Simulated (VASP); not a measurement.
Input of a VASP 6.6.1 run:

INCAR

```
ALGO = Normal ; EDIFF = 1E-6
ENCUT = 520 ; GGA = PE
ISIF = 2 ; ISMEAR = 0
LASPH = T ; LCHARG = T
LELF = T ; LREAL = F
LVHAR = T ; LWAVE = F
NBANDS = 20 ; NELM = 80
PREC = Accurate ; SIGMA = 0.05
```

KPOINTS

```
k-points
0
Gamma
  12 12 12
```

File POSCAR:

```
SnO2
1.0
    1.6167660720      0.9334403269      4.9182553763
   -1.6167660720      0.9334403269      4.9182553763
    0.0000000000     -1.8668806537      4.9182553763
Sn O
1 2
Direct
    0.5089551556      0.5024030499      0.4886417945
    0.2016597690      0.2259675528      0.2770207008
    0.7318944206      0.7562022044      0.8072553524
```

Potentials or basis: VASP PAW PBE potentials, release 64 (Sn_d, O).

The run is started by

```bash
$ cat potpaw_PBE.64/Sn_d/POTCAR potpaw_PBE.64/O/POTCAR > POTCAR
$ mpirun -np 1 vasp_std > vasp.out
```

**Question.** Estimate the pressure.

**Answer.** 3.1 GPa.

**Question.** Estimate the largest force.

**Answer.** 2.310 eV/Å.

**Question.** What does it give for the band gap on the k mesh?

**Answer.** 1.99 eV (least direct gap 2.15 eV).

Forces on the atoms (eV/Å):
```
Sn  -0.729 -2.192  0.066
O    0.572  0.816  0.320
O    0.157  1.375 -0.386
```

Caveat: the cell differs from its parent crystal (atoms displaced along several vibrational modes); the cell stands under pressure; spin-orbit coupling is left out, which moves the levels of the heavy elements; forces of over 1 eV/Å act on the atoms, so gaps and moduli don't describe the material at rest. A k mesh can miss the band edges.

Timing: the PBE single point behind this (3 atoms in its input) took 38 min of wall time on one MPI rank of Intel Xeon 8259CL. The host was shared, so the time is rough.
